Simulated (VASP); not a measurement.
Wanted: the native input for a VASP 6.6.1 run.

```
Task                   : relaxation of shape and atoms at fixed volume
Functional             : PBE
Potentials or basis    : VASP PAW PBE potentials, release 64 (Pr_3, Sc_sv, O), 4f in core
Cutoff                 : 600 eV
k mesh                 : 10 × 10 × 8
Occupations            : gaussian, width 0.1 eV
Spin                   : no spin polarisation
Dipole correction      : no
Further INCAR settings : ALGO = Normal; EDIFF = 1e-07; IBRION = 2; EDIFFG = -0.01; NSW = 50; ISIF = 4
```

The structure of PrScO lies in POSCAR:

```
PrScO
1.0
    3.6335196255      0.0000000000      0.0000000000
    0.0000000000      3.6335196255      0.0000000000
    0.0000000000      0.0000000000      4.1570581245
Pr Sc O
1 1 1
Direct
    0.0000000000      0.0000000000      0.5000000000
    0.5000000000      0.5000000000      0.0000000000
    0.5000000000      0.5000000000      0.5000000000
```

These files were run (other wordings do the same):

INCAR

```
ALGO = Normal ; EDIFF = 1E-7
EDIFFG = -0.01 ; ENCUT = 600
GGA = PE ; GGA_COMPAT = False
IBRION = 2 ; ISIF = 4
ISMEAR = 0 ; LASPH = True
LCHARG = False ; LMAXMIX = 6
LREAL = False ; LWAVE = False
NELM = 200 ; NELMIN = 4
NSW = 50 ; PREC = Accurate
SIGMA = 0.1
```

KPOINTS

```
k-points
0
Gamma
  10 10 8
```

Potentials or basis: VASP PAW PBE potentials, release 64 (Pr_3, Sc_sv, O), 4f in core.

The run is started by

```sh
$ cat potpaw_PBE.64/Pr_3/POTCAR potpaw_PBE.64/Sc_sv/POTCAR potpaw_PBE.64/O/POTCAR > POTCAR
$ mpirun -np 1 vasp_std > vasp.out
```

It gave:

```yaml
Energy_gained_by_relaxing: 1.2 meV/atom
Ionic_steps: 3
Pressure_after_relaxing: 6.3 GPa
Band_gap_on_the_k_mesh: zero (bands 14 and 15 overlap by 1.64 eV)
```

Caveat: spin-orbit coupling is left out, which moves the levels of the heavy elements; the 4f electrons are frozen in the core, so they carry no moment and show no levels; the run has no spin polarisation.

Run time: 3.1 min on 1 thread of AMD EPYC 9R14 (Zen 4) (shared host), peak memory 0.26 GiB.
